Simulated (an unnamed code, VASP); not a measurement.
## One calculation of Se, two programs

```
CELL_PARAMETERS angstrom
2.93755 0.00000 0.00000
-0.97918 2.76955 0.00000
-0.97918 -1.38478 2.39850
ATOMIC_POSITIONS crystal
Se 0.00000 0.00000 0.00000
```

Alike in both runs: functional PBE; dispersion D3(BJ); k mesh 19 × 19 × 19; occupations methfessel-paxton of order 1, width 0.05 eV; no spin polarisation.

The unnamed code relaxed the structure, and its values are those at the end. VASP's run is a single point on that final structure, the one shown.

|  | VASP | unnamed code |
| --- | --- | --- |
| version | VASP 6.6.1 | unnamed code |
| potentials or method | VASP PAW PBE potentials, release 64 (Se), cutoff 500 eV | plane waves, PAW |
| valence electrons in the cell | 6 | 16 |

```tsv
	VASP	unnamed code	unnamed code less VASP
pressure (GPa)	0.0	0.0	0.00
```

VASP's potentials hold 6 valence electrons a cell and the unnamed code's 16, so a difference there can come from the potentials and not from the codes.
